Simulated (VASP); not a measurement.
BeTe2: relaxation of cell and atoms with PBE

The system is BeTe2.

```
Be Te
1.0
     3.51385    0.00000    0.00000
    -1.75692    3.04308    0.00000
     0.00000    0.00000    7.16808
Be Te
1 2
Direct
  0.33333 0.66667 0.00005
  0.33333 0.66667 0.33287
  0.00000 0.00000 0.82262
```

The cell was generated, and may not be a known phase.

```yaml
Program: VASP 6.6.1
Task: relaxation of cell and atoms
Functional: PBE
Potentials_or_basis: VASP PAW PBE potentials, release 64 (Be, Te)
Cutoff: 600 eV
k_mesh: 6 × 6 × 4
Occupations: gaussian, width 0.1 eV
Spin: no spin polarisation
Dipole_correction: no
Further_INCAR_settings: ALGO = Normal; EDIFF = 1e-07; IBRION = 2; EDIFFG = -0.04; NSW = 90; ISIF = 3
```

| Quantity | Value |
| --- | --- |
| Relaxed volume | 28.51 Å³/atom |
| Relaxed cell | a = 3.535 Å, b = 3.535 Å, c = 7.904 Å, α = 90.00°, β = 90.00°, γ = 120.00° |
| Space group after relaxing (to 0.1 Å) | P3m1 (No. 156) |
| Energy gained by relaxing | 19.3 meV/atom |
| Ionic steps | 13 |
| Pressure after relaxing | 0.0 GPa |
| Largest force after relaxing | 0.025 eV/Å |
| Band gap on the k mesh | zero (bands 7 and 8 overlap by 3.48 eV) |

Forces on the atoms (eV/Å):
```
Be   0.000  0.000  0.025
Te   0.000  0.000 -0.015
Te   0.000  0.000 -0.011
```

Stress tensor (GPa, compression positive):
```
-0.04  0.00  0.00
 0.00 -0.04  0.00
 0.00  0.00  0.11
```

Step by step:
```
step  energy change (eV)  largest force (eV/Å)  pressure (GPa)  volume (Å³)
   1              0.0000                0.1964            1.50        76.65
   2             -0.0164                0.3070           -0.24        79.34
   3             -0.0164                0.3039           -0.21        79.29
   4             -0.0243                0.2488           -0.13        79.58
   5             -0.0402                0.1768            0.18        80.42
   6             -0.0417                0.3892            1.04        82.07
   7             -0.0455                0.2623            0.66        81.39
   8             -0.0512                0.1799            0.32        82.61
   9             -0.0550                0.1558           -0.22        84.75
  10             -0.0574                0.0592           -0.07        85.15
  11             -0.0578                0.0464            0.02        85.38
  12             -0.0578                0.0485            0.03        85.39
  13             -0.0580                0.0254            0.01        85.53
```

Final structure:
```cif
data_structure
_symmetry_space_group_name_H-M 'P 1'
_symmetry_Int_Tables_number 1
_cell_length_a 3.5348
_cell_length_b 3.5348
_cell_length_c 7.9039
_cell_angle_alpha 90.000
_cell_angle_beta 90.000
_cell_angle_gamma 120.000
_cell_volume 85.53
loop_
_atom_site_label
_atom_site_type_symbol
_atom_site_fract_x
_atom_site_fract_y
_atom_site_fract_z
_atom_site_occupancy
Be1 Be 0.33333 0.66667 0.00551 1
Te1 Te 0.33333 0.66667 0.30797 1
Te2 Te 0.00000 0.00000 0.84205 1
```

Levels at points of the mesh, in eV from the Fermi level:
```tsv
k point	band 3	band 4	band 5	band 6	band 7	band 8	band 9	band 10	band 11
(0.00, 0.00, 0.00)	-4.86	-1.60	1.28	1.28	2.15	2.15	3.01	5.75	5.75
(0.50, 0.00, 0.00)	-5.46	-4.26	-2.49	-1.42	-0.86	0.49	3.45	4.02	5.69
(0.00, 0.00, 0.50)	-4.31	-2.70	1.30	1.30	2.12	2.12	5.13	5.75	5.75
(0.50, 0.00, 0.50)	-5.48	-4.36	-2.18	-1.38	-0.83	0.44	2.89	3.78	4.75
```

Run time: 4.3 min on 1 thread of Intel Xeon 8481C, with other jobs on the host, peak memory 0.23 GiB.

Caveat: spin-orbit coupling is left out, which moves the levels of the heavy elements; this functional lacks dispersion, which binds layers or chains, so the pressure and a relaxed spacing across them are unreliable.
